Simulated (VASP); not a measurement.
# BN (P6_3mc) in VASP: a series of runs, part 2 of 2

VASP 6.6.1.

**4. Single point, PBE**

INCAR

```
SYSTEM = BN
PREC = Accurate
ENCUT = 600
EDIFF = 1E-6
ISMEAR = 0
SIGMA = 0.05
LREAL = .FALSE.
LASPH = .TRUE.
NELM = 120
ALGO = Normal
ISIF = 2
LWAVE = .FALSE.
LCHARG = .TRUE.
GGA = PE
LELF = .TRUE.
LVHAR = .TRUE.
NBANDS = 16
GGA_COMPAT = .FALSE.
```

KPOINTS

```
regular mesh
0
G
  12 12 6
  0 0 0
```

POSCAR

```
BN
1.0
    2.6266166594      0.0000000000      0.0000000000
   -1.3133083297      2.2747167531      0.0000000000
    0.0000000000      0.0000000000      3.9961345856
B N
2 2
Direct
    0.6666666667      0.3333333333      0.9998064452
    0.3333333333      0.6666666667      0.4998064452
    0.6666666667      0.3333333333      0.6133579732
    0.3333333333      0.6666666667      0.1133579732
```

Potentials or basis: VASP PAW PBE potentials, release 64 (B, N).

Command:

```
$ cat potpaw_PBE.64/B/POTCAR potpaw_PBE.64/N/POTCAR > POTCAR
$ mpirun -np 1 vasp_std > vasp.out
```

OUTCAR:

```text
SYSTEM = BN
   PREC = Accurate
   ENCUT = 600
   EDIFF = 1E-6
   ISMEAR = 0
   LREAL = .FALSE.
   LASPH = .TRUE.
   NELM = 120
   ISIF = 2
   GGA = PE

 ion  position               nearest neighbor table
   1  0.667  0.333  1.000-   3 1.54   4 1.58   4 1.58   4 1.58
   2  0.333  0.667  0.500-   4 1.54   3 1.58   3 1.58   3 1.58
   3  0.667  0.333  0.613-   1 1.54   2 1.58   2 1.58   2 1.58
   4  0.333  0.667  0.113-   2 1.54   1 1.58   1 1.58   1 1.58

  LATTYP: Found a hexagonal cell.
 ALAT       =     2.6266166594
 C/A-ratio  =     1.5214000000

  Lattice vectors:

 A1 = (   2.6266166594,   0.0000000000,   0.0000000000)
 A2 = (  -1.3133083297,   2.2747167531,   0.0000000000)
 A3 = (   0.0000000000,   0.0000000000,   3.9961345856)

Analysis of symmetry for initial positions (statically):
=====================================================================
 Subroutine PRICEL returns:
 Original cell was already a primitive cell.

 Routine SETGRP: Setting up the symmetry group for a
 hexagonal supercell.

 Subroutine GETGRP returns: Found 12 space group operations
 (whereof  6 operations were pure point group operations)
 out of a pool of 24 trial point group operations.

The static configuration has the point symmetry C_3v.
 The point group associated with its full space group is C_6v.

Analysis of symmetry for dynamics (positions and initial velocities):
=====================================================================
 Subroutine PRICEL returns:
 Original cell was already a primitive cell.

 Routine SETGRP: Setting up the symmetry group for a
 hexagonal supercell.

 Subroutine GETGRP returns: Found 12 space group operations
 (whereof  6 operations were pure point group operations)
 out of a pool of 24 trial point group operations.

The dynamic configuration has the point symmetry C_3v.
 The point group associated with its full space group is C_6v.

 Subroutine INISYM returns: Found 12 space group operations
 (whereof  6 operations are pure point group operations),
 and found     1 'primitive' translations

----------------------------------------------------------------------------------------

                                     Primitive cell

  volume of cell :      23.8761

  direct lattice vectors                    reciprocal lattice vectors
     2.626616659  0.000000000  0.000000000     0.380717908  0.219807587  0.000000000
    -1.313308330  2.274716753  0.000000000     0.000000000  0.439615173  0.000000000
     0.000000000  0.000000000  3.996134586     0.000000000  0.000000000  0.250241822

  length of vectors
     2.626616659  2.626616659  3.996134586     0.439615173  0.439615173  0.250241822

  position of ions in fractional coordinates (direct lattice)
     0.666666667  0.333333333  0.999806445
     0.333333333  0.666666667  0.499806445
     0.666666667  0.333333333  0.613357973
     0.333333333  0.666666667  0.113357973

  ion indices of the primitive-cell ions
   primitive index   ion index
                 1           1
                 2           2
                 3           3
                 4           4

----------------------------------------------------------------------------------------

 KPOINTS: regular mesh

Automatic generation of k-mesh.
 Grid dimensions read from file:
 generate k-points for:   12   12    6

 Generating k-lattice:

  Cartesian coordinates                     Fractional coordinates (reciprocal lattice)
     0.031726492  0.018317299  0.000000000     0.083333333  0.000000000  0.000000000
     0.000000000  0.036634598  0.000000000     0.000000000  0.083333333  0.000000000
     0.000000000  0.000000000  0.041706970     0.000000000  0.000000000  0.166666667

  Length of vectors
     0.036634598  0.036634598  0.041706970

  Shift w.r.t. Gamma in fractional coordinates (k-lattice)
     0.000000000  0.000000000  0.000000000

 Subroutine IBZKPT returns following result:
 ===========================================

 Found     76 irreducible k-points:

 Following reciprocal coordinates:
            Coordinates               Weight
  0.000000  0.000000  0.000000      1.000000
  0.083333  0.000000  0.000000      6.000000
  0.166667  0.000000  0.000000      6.000000
  0.250000  0.000000  0.000000      6.000000
  0.333333 -0.000000  0.000000      6.000000
  0.416667  0.000000  0.000000      6.000000
[... 16 lines left out ...]
  0.250000  0.000000  0.166667     12.000000
  0.333333 -0.000000  0.166667     12.000000
 [... further k-points ...]
   k-points           NKPTS =     76   k-points in BZ     NKDIM =     76   number of bands    NBANDS=     16
   number of dos      NEDOS =    301   number of ions     NIONS =      4
   total plane-waves  NPLWV =  18432
   dimension x,y,z NGX =    24 NGY =   24 NGZ =   32
   dimension x,y,z NGXF=    48 NGYF=   48 NGZF=   64
   ions per type =               2   2
   NGX,Y,Z   is equivalent  to a cutoff of  15.19, 15.19, 13.31 a.u.
   NGXF,Y,Z  is equivalent  to a cutoff of  30.38, 30.38, 26.63 a.u.
 SYSTEM =  BN
   PREC   = accura    normal or accurate (medium, high low for compatibility)
   ISTART =      0    job   : 0-new  1-cont  2-samecut
   ICHARG =      2    charge: 1-file 2-atom 10-const
   ISPIN  =      1    spin polarized calculation?
   LNONCOLLINEAR =      F non collinear calculations
   LSORBIT =      F    spin-orbit coupling
   LASPH  =      T    aspherical Exc in radial PAW
   ENCUT  =  600.0 eV  44.10 Ry    6.64 a.u.   5.25  5.25  7.98*2*pi/ulx,y,z
   NELM   =    120;   NELMIN=  2; NELMDL= -5     # of ELM steps
   EDIFF  = 0.1E-05   stopping-criterion for ELM
   LREAL  =      F    real-space projection
   EDIFFG = 0.1E-04   stopping-criterion for IOM
   NSW    =      0    number of steps for IOM
   IBRION =     -1    ionic relax: 0-MD 1-quasi-New 2-CG
   NFREE  =      0    steps in history (QN), initial steepest desc. (CG)
   ISIF   =      2    stress and relaxation
   ISYM   =      2    0-nonsym 1-usesym 2-fastsym
   POTIM  = 0.5000    time-step for ionic-motion
   TEBEG  =    0.0;   TEEND  =   0.0 temperature during run
   PSTRESS=    0.0 pullay stress
   NELECT =      16.0000    total number of electrons
   NUPDOWN=      -1.0000    fix difference up-down
   EMIN   =  10.00;   EMAX   =-10.00  energy-range for DOS
   EFERMI =   0.00;   METHOD = LEGACY
   ISMEAR =     0;   SIGMA  =   0.05  broadening in eV -4-tet -1-fermi 0-gaus
   EFERMI_NEDOS =   21; number of points for ismear=-14 and -15
   IALGO  =     38    algorithm
   IMIX   =      4    mixing-type and parameters
     AMIX     =   0.40;   BMIX     =  1.00
     AMIX_MAG =   1.60;   BMIX_MAG =  1.00
  volume/ion in A,a.u.               =       5.97        40.28
  Fermi-wavevector in a.u.,A,eV,Ry     =   1.432606  2.707233 27.924055  2.052360
  Thomas-Fermi vector in A             =   2.552215
   LORBIT       =      0    0 simple, 1 ext, 2 COOP (PROOUT), +10 PAW based schemes
   GGA     = PE    functional components
   LHFCALC =     F    Hartree Fock is set to
   AEXX    =    0.0000 exact exchange contribution
   IVDW    =     0    specifies the selected vdW correction
   LEPSILON=     F    determine dielectric tensor
   LRPA    =     F    only Hartree local field effects (RPA)
 non-spin polarized calculation
 Gauss-broadening in eV      SIGMA  =   0.05
  energy-cutoff  :      600.00
  volume of cell :       23.88
 maximum number of plane-waves:       810
 NGX is ok and might be reduce to    24

 number of electron      15.9999999 magnetization

 Free energy of the ion-electron system (eV)
  ---------------------------------------------------
  ext. energy  EPLUGINS =         0.00000000
  ---------------------------------------------------
  free energy    TOTEN  =       -34.47496564 eV

  energy without entropy =      -34.47496564  energy(sigma->0) =      -34.47496564

 E-fermi :   7.9840     XC(G=0): -12.7530

 val. band max:        7.7223363550   @ k =   0.0000   0.0000   0.0000
 cond. band min:      13.1686253626   @ k =   0.5000   0.0000   0.0000
 fundamental gap:      5.4462890076
 Fermi energy:         7.9839998916

 k-point     1 :       0.0000    0.0000    0.0000
  band No.  band energies     occupation
      1     -12.8634      2.00000
      2      -7.9644      2.00000
      3      -3.0747      2.00000
      4       4.5904      2.00000
      5       4.5904      2.00000
      6       7.2324      2.00000
[... 433 lines left out ...]
      3      -1.4914      2.00000
      4       0.4582      2.00000
      5       1.6568      2.00000
      6       2.5907      2.00000
[... 8 lines left out ...]
     15      23.2433      0.00000
     16      23.6892      0.00000

 [... further k-points ...]
[... 5 lines left out ...]
  --------------------------------------------------------------------------------------
  -------------------------------------------------------------------------------------
  Total       -3.4644160     -3.4644160      7.8432416      0.0000000      0.0000000      0.0000000
  in kB     -232.4751287   -232.4751287    526.3105194      0.0000000      0.0000000      0.0000000
  external PRESSURE =      20.4534207 kB  Pullay stress =       0.0000000 kB

 VOLUME and BASIS-vectors are now :
 -----------------------------------------------------------------------------
  energy-cutoff  :      600.00
  volume of cell :       23.88
      direct lattice vectors                 reciprocal lattice vectors
     2.626616659  0.000000000  0.000000000     0.380717908  0.219807587  0.000000000
    -1.313308330  2.274716753  0.000000000     0.000000000  0.439615173  0.000000000
     0.000000000  0.000000000  3.996134586     0.000000000  0.000000000  0.250241822

 POSITION                                       TOTAL-FORCE (eV/Angst)
 -----------------------------------------------------------------------------------
      1.31331      0.75824      3.99536         0.000000      0.000000     -0.898840
     -0.00000      1.51648      1.99729        -0.000000      0.000000     -0.898840
      1.31331      0.75824      2.45106         0.000000      0.000000      0.898840
     -0.00000      1.51648      0.45299        -0.000000      0.000000      0.898840
 -----------------------------------------------------------------------------------
    total drift:                                0.000000      0.000000     -0.000581

  FREE ENERGIE OF THE ION-ELECTRON SYSTEM (eV)
  ---------------------------------------------------
  free  energy   TOTEN  =       -34.4749656356 eV

  energy  without entropy=      -34.4749656356  energy(sigma->0) =      -34.47496564
```

OSZICAR:

```text
N       E                     dE             d eps       ncg     rms          rms(c)
DAV:   1     0.478907371351E+02    0.47891E+02   -0.90979E+03  2440   0.109E+03
DAV:   2    -0.336936012746E+02   -0.81584E+02   -0.75825E+02  3480   0.264E+02
DAV:   3    -0.364339296836E+02   -0.27403E+01   -0.27303E+01  2904   0.444E+01
DAV:   4    -0.364415266096E+02   -0.75969E-02   -0.75958E-02  2888   0.255E+00
DAV:   5    -0.364415481982E+02   -0.21589E-04   -0.21589E-04  2832   0.126E-01    0.946E+00
DAV:   6    -0.346333577176E+02    0.18082E+01   -0.22874E+00  3176   0.146E+01    0.442E+00
DAV:   7    -0.345028399791E+02    0.13052E+00   -0.33543E-01  3152   0.475E+00    0.272E+00
DAV:   8    -0.344759417951E+02    0.26898E-01   -0.54659E-02  2744   0.191E+00    0.266E-01
DAV:   9    -0.344746331750E+02    0.13086E-02   -0.23829E-03  2872   0.613E-01    0.138E-01
DAV:  10    -0.344749530003E+02   -0.31983E-03   -0.54364E-04  2824   0.192E-01    0.278E-02
DAV:  11    -0.344749632609E+02   -0.10261E-04   -0.36160E-05  3136   0.594E-02    0.164E-02
DAV:  12    -0.344749655077E+02   -0.22468E-05   -0.64502E-06  2856   0.254E-02    0.233E-03
DAV:  13    -0.344749656356E+02   -0.12788E-06   -0.24796E-07  1360   0.580E-03
   1 F= -.34474966E+02 E0= -.34474966E+02  d E =-.416682E-16
```

stdout:

```text
POSCAR found type information on POSCAR B N
 POSCAR found :  2 types and       4 ions
 scaLAPACK will be used
 LDA part: xc-table for (Slater+PW92), standard interpolation
 POSCAR, INCAR and KPOINTS ok, starting setup
 FFT: planning ... GRIDC
 FFT: planning ... GRID_SOFT
 FFT: planning ... GRID
 WAVECAR not read
 entering main loop
```

Run time: 16 s. Hardware: 1 thread of Intel Xeon 8481C, shared host; peak memory 0.16 GiB.

Results:

```yaml
Free_energy: -34.4750 eV
Pressure: 2.0 GPa
Largest_force: 0.899 eV/Å
Band_gap_on_the_k_mesh: 5.45 eV (least direct gap 7.36 eV)
```

Forces on the atoms (eV/Å):
```
B    0.000  0.000 -0.899
B    0.000  0.000 -0.899
N    0.000  0.000  0.899
N    0.000  0.000  0.899
```

Caveat: the stress differs along the axes, from -23 to 53 GPa.

**5. Single point, PBE**

Edit INCAR of step 4 so:

```diff
@@ -12,6 +12,4 @@
 LWAVE = .FALSE.
-LCHARG = .TRUE.
+LCHARG = .FALSE.
 GGA = PE
-LELF = .TRUE.
-LVHAR = .TRUE.
 NBANDS = 16
```

KPOINTS is that of step 4.

POSCAR

```
BN
1.0
    2.5279428491      0.0000000000      0.0000000000
   -1.2639714246      2.1892627267      0.0000000000
    0.0000000000      0.0000000000      4.3141872663
B N
2 2
Direct
    0.6666666667      0.3333333333      0.9998064452
    0.3333333333      0.6666666667      0.4998064452
    0.6666666667      0.3333333333      0.6488647181
    0.3333333333      0.6666666667      0.1488647181
```

Command:

```
$ cat potpaw_PBE.64/B/POTCAR potpaw_PBE.64/N/POTCAR > POTCAR
$ mpirun -np 1 vasp_std > vasp.out
```

Wall time 23 s (1 thread of Intel Xeon (Emerald Rapids), shared host); peak memory 0.15 GiB.

Results (log left out):

```
Free energy            : -34.5440 eV
Pressure               : 0.2 GPa
Largest force          : 2.579 eV/Å
Band gap on the k mesh : 3.45 eV (least direct gap 7.44 eV)
```

Forces on the atoms (eV/Å):
```
B    0.000  0.000  2.579
B    0.000  0.000  2.579
N    0.000  0.000 -2.579
N    0.000  0.000 -2.579
```

Stress tensor (GPa, compression positive):
```
  9.66   0.00   0.00
  0.00   9.66   0.00
  0.00   0.00 -18.85
```

Levels at points of the mesh, in eV from the valence-band top:
| k point | band 4 | band 5 | band 6 | band 7 | band 8 | band 9 | band 10 | band 11 | band 12 | band 13 |
| --- | --- | --- | --- | --- | --- | --- | --- | --- | --- | --- |
| (0.00, 0.00, 0.00) | -2.15 | -2.15 | -2.01 | 0.00 | 0.00 | 7.82 | 7.82 | 8.09 | 9.59 | 10.25 |
| (0.50, 0.00, 0.00) | -8.13 | -7.72 | -5.58 | -5.01 | -2.03 | 6.51 | 6.52 | 8.82 | 10.65 | 12.64 |
| (0.00, 0.00, 0.50) | -6.96 | -1.21 | -1.21 | -1.21 | -1.21 | 9.49 | 9.49 | 9.53 | 9.53 | 9.53 |
| (0.50, 0.00, 0.50) | -10.39 | -4.74 | -4.74 | -3.77 | -3.77 | 5.84 | 5.84 | 9.76 | 9.76 | 12.65 |

Caveat: the stress differs along the axes, from -19 to 10 GPa; forces of over 1 eV/Å act on the atoms, so gaps and moduli don't describe the material at rest. A k mesh can miss the band edges.

**6. Overview**

```csv
cell,gap on the mesh (eV),pressure (GPa),largest force (eV/Å)
"a = 2.515, b = 2.515, c = 4.359 Å, angles 90.0, 90.0, 120.0°, 4 atoms, atomic positions A",2.55,1.7,4.07
"a = 2.502, b = 2.502, c = 4.403 Å, angles 90.0, 90.0, 120.0°, 4 atoms, atomic positions B",5.04,13.7,1.64
"a = 2.627, b = 2.627, c = 3.996 Å, angles 90.0, 90.0, 120.0°, 4 atoms, atomic positions C",5.45,2.0,0.90
"a = 2.528, b = 2.528, c = 4.314 Å, angles 90.0, 90.0, 120.0°, 4 atoms, atomic positions D",3.45,0.2,2.58
```

Alike in all rows: task single point; level PBE; potentials or basis VASP PAW PBE potentials, release 64 (B, N); no spin polarisation; k mesh 12 × 12 × 6; cutoff (eV) 600; smearing gaussian 0.05 eV.

Caveats: forces of over 1 eV/Å act on the atoms, so gaps and moduli don't describe the material at rest (at least some runs); the stress differs along the axes, from -26 to 16 GPa (at least some runs); the stress differs along the axes, from -8 to 24 GPa (at least some runs); the stress differs along the axes, from -23 to 53 GPa (at least some runs); the stress differs along the axes, from -19 to 10 GPa (at least some runs).

Absolute energies hang on the potentials; compare differences alone.
